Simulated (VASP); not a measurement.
CaSe:

```xyz
2
Lattice="0.0000 2.9477 2.9477 2.9477 0.0000 2.9477 2.9477 2.9477 0.0000" Properties=species:S:1:pos:R:3 pbc="T T T"
Ca    0.0000    0.0000    0.0000
Se    2.9477    2.9477    2.9477
```

| Property | Result |
| --- | --- |
| Program | VASP 6.6.1 |
| Task | relaxation of cell and atoms |
| Functional | PBE |
| Potentials or basis | VASP PAW PBE potentials, release 64 (Ca_sv, Se) |
| Cutoff | 500 eV |
| k mesh | 8 × 8 × 8 |
| Occupations | fermi-dirac, width 0.1 eV |
| Spin | no spin polarisation |

At the start: pressure 1.8 GPa; volume 25.61 Å³/atom.

Where does the relaxation end?

Over 3 steps the energy falls by 5.0 meV/atom and the volume is 26.52 Å³/atom (+3.6 %); space group Fm-3m (No. 225, to 0.1 Å) before and after.

Step by step:
```
step  energy change (eV)  largest force (eV/Å)  pressure (GPa)  volume (Å³)
   1              0.0000                0.0000            1.80        51.22
   2             -0.0097                0.0000           -0.30        53.39
   3             -0.0100                0.0000            0.00        53.05
```

Final structure:
```yaml
crystal:
  lattice:
    - [0.00000, 2.98225, 2.98225]
    - [2.98225, 0.00000, 2.98225]
    - [2.98225, 2.98225, 0.00000]
  atoms:
    - { symbol: Ca, position: [0.00000, 0.00000, 0.00000] }
    - { symbol: Se, position: [0.50000, 0.50000, 0.50000] }
```

The PBE cell relaxation behind this (2 atoms in its input) took 87 s on one MPI rank of Intel Xeon 8259CL. The command was `mpirun -np 1 vasp_std > vasp.out`. The host was shared with other jobs.
